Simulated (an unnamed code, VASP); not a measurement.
## Two plane-wave programs on BaZrO3

```xyz
5
Lattice="4.2054 0.0000 0.0000 0.0000 4.2054 0.0000 0.0000 0.0000 4.2054" Properties=species:S:1:pos:R:3 pbc="T T T"
Ba    0.0000    0.0000    0.0000
Zr    2.1027    2.1027    2.1027
O     0.0000    2.1027    2.1027
O     2.1027    0.0000    2.1027
O     2.1027    2.1027    0.0000
```

Alike in both runs: task single point; functional r2SCAN; k mesh 6 × 6 × 6; no spin polarisation.

```csv
,VASP,unnamed code
version,VASP 6.6.1,unnamed code
potentials or method,"VASP PAW PBE potentials, release 64 (Ba_sv, Zr_sv, O)","plane waves, PAW"
plane-wave cutoff (eV),520,500
occupations,"gaussian, width 0.01 eV",fixed
valence electrons in the cell,40,40
```

```tsv
	VASP	unnamed code	unnamed code less VASP
gap on the k mesh at the Fermi level (eV)	3.68	3.73	+0.053
pressure (GPa)	1.0	0.0	-1.03
```

VASP's potentials were made for PBE, not for r2SCAN.

Spin-orbit coupling is off throughout.

How long it took:

|  | VASP | unnamed code |
| --- | --- | --- |
| wall time | not given | 1.4 s |
| run on | 1 core | 4 threads |
| processor | Intel Xeon Platinum 8488C (Sapphire Rapids) | Intel Xeon Platinum 8488C (Sapphire Rapids) |
| launch command | `mpirun -np 1 vasp_std > vasp.out` | `dft run input.yaml --threads 4 --pin off --max-ram 4608MiB --backend cpu --events-out ev --progress --plain --runs-dir out` |

Each time is that of a single run on a shared host, so it is rough. A time includes anything else that the run computed. The unnamed code was a development build. These times show the scale of the cost.
